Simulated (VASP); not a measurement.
Wanted: the native input for a VASP 6.6.1 run.

| Item | Value |
| --- | --- |
| Task | single point |
| Functional | LDA |
| Potentials or basis | VASP PAW LDA potentials, release 64 (W_sv, C) |
| Cutoff | 520 eV |
| k mesh | 3 × 3 × 1 |
| Occupations | fermi-dirac, width 0.05 eV |
| Spin | no spin polarisation |
| Dipole correction | no |
| Further INCAR settings | LREAL = Auto; ALGO = Normal; EDIFF = 1e-06; NBANDS = 86 |

The structure of WC lies in POSCAR:

```
WC
1.0
    5.8130000000      0.0000000000      0.0000000000
    0.0000000000      5.6732000000      0.0000000000
    0.0000000000      0.0000000000     16.1951710000
W C
8 8
Direct
    0.0000000000      0.0000000000      0.0617468009
    0.2397557199     -0.0209581894      0.2080126230
    0.0000000000      0.5000000000      0.0617468009
    0.2592637192      0.5016040330      0.2085559949
    0.5000000000      0.0000000000      0.0617468009
    0.7378634096     -0.0313932172      0.2009920118
    0.5000000000      0.5000000000      0.0617468009
    0.7287803200      0.5381266305      0.2237210092
    0.4785824875      0.2348938870      0.1490135547
   -0.1023567865      0.2307692308      0.2520627908
    0.4446585240      0.7473383628      0.1584237672
    0.2843110270      0.6923605725      0.3253377195
    0.9864269740      0.2519213142      0.1573555475
    0.5273180802      0.2522562222      0.2526740841
    0.9642697402      0.7508108299      0.1411593616
    0.5157749871      0.6209722908      0.3223244756
```

These files were run (other wordings do the same):

INCAR

```
PREC = Accurate ; ENCUT = 520
EDIFF = 1E-6 ; ISMEAR = -1
SIGMA = 0.05 ; LREAL = Auto
LASPH = T ; NELM = 80
ALGO = Normal ; ISIF = 2
LWAVE = F ; LCHARG = T
GGA = CA ; LELF = T
LVHAR = T ; NBANDS = 86
```

KPOINTS

```
Automatic mesh
0
Gamma
  3 3 1
```

Potentials or basis: VASP PAW LDA potentials, release 64 (W_sv, C).

Launch:

```console
$ cat potpaw_LDA.64/W_sv/POTCAR potpaw_LDA.64/C/POTCAR > POTCAR
$ mpirun -np 1 vasp_std > vasp.out
```

It gave:

- Largest force: 5.253 eV/Å
- Band gap on the k mesh: zero (bands 72 and 73 overlap by 0.17 eV)

Caveat: the k points lie up to 0.37 Å⁻¹ apart; there is no dipole correction, which matters where the two faces differ; spin-orbit coupling is left out, which moves the levels of the heavy elements.

Run time: 14 min on 1 thread of Oxide Virtual Turin-like Processor, with other jobs on the host, peak memory 0.42 GiB.
